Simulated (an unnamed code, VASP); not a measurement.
**One calculation of HfB2, two programs**

INCAR

```
PREC = Accurate
ENCUT = 600
EDIFF = 1E-6
ISMEAR = 0
SIGMA = 0.1
LREAL = False
LASPH = True
NELM = 100
ALGO = Normal
ISIF = 3
LWAVE = False
LCHARG = False
GGA = PE
IVDW = 12
IBRION = 2
NSW = 100
EDIFFG = -0.002
```

File KPOINTS:

```
Automatic mesh
0
Gamma
  15 15 12
```

File POSCAR:

```
HfB2
1.0
    3.1400000000      0.0000000000      0.0000000000
   -1.5700000000      2.7193197679      0.0000000000
    0.0000000000      0.0000000000      3.4800000000
Hf B
1 2
Direct
    0.0000000000      0.0000000000      0.0000000000
    0.3333333333      0.6666666667      0.5000000000
    0.6666666667      0.3333333333      0.5000000000
```

Input for the unnamed code:

```yaml
crystal:
  lattice:
    - [3.14, 0.0, 0.0]
    - [-1.57, 2.7193197679, 0.0]
    - [0.0, 0.0, 3.48]
  atoms:
    - { symbol: Hf, position: [0.0, 0.0, 0.0] }
    - { symbol: B, position: [0.3333333333, 0.6666666667, 0.5] }
    - { symbol: B, position: [0.6666666667, 0.3333333333, 0.5] }
basis:
  ecutwfc: 420
kpoints:
  mp_grid: { grid: [15, 15, 12] }
hamiltonian:
  xc: pbe
  dispersion: d3bj
scf:
  occupations: { method: gaussian, width: 0.1 }
output:
  forces: true
  stress: true
  eigenvalues: true
  write_density: true
  write_potential: true
  elf: true
  volumetric_format: npy
relax:
  adjacent_minimum: "off"
  f_tol: 0.002
  max_steps: 80
  cell: { stress_tol: 0.02 }
```

Alike in both runs: task relaxation of cell and atoms; functional PBE; dispersion D3(BJ); k mesh 15 × 15 × 12; occupations gaussian, width 0.1 eV; no spin polarisation.

```csv
,VASP,unnamed code
version,VASP 6.6.1,unnamed code
potentials or method,"VASP PAW PBE potentials, release 64 (Hf_pv, B)","scalar-relativistic, plane waves, PAW"
plane-wave cutoff (eV),600,420
valence electrons in the cell,16,32
```

|  | VASP | unnamed code | unnamed code less VASP |
| --- | --- | --- | --- |
| gap on the k mesh at the Fermi level, each at its own relaxed structure (eV) | none | none | - |
| relaxed volume (Å³/atom) | 9.71 | 9.72 | +0.011 |
| relaxed length of the cell vector where the two differ most in proportion (Å) | 3.119 | 3.122 | +0.0022 |

A gap of «none» marks a metal or a gap that the smearing closes. VASP's potentials hold 16 valence electrons a cell and the unnamed code's 32, so a difference there can come from the potentials and not from the codes.

Neither program's run includes spin-orbit coupling.

Time and hardware:

- unnamed code: 54 s of wall time on 1 thread of an Intel Xeon at 2.7 GHz, started by `dft run input.yaml --threads 1 --pin off --max-ram 3072MiB --backend cpu --events-out ev --progress --plain --runs-dir out`.

Each run was timed once on a host shared with other jobs, which can slow it. The unnamed code's time covers its whole relaxation, of 8 steps. The unnamed code was a development build. These times show the scale of the cost.
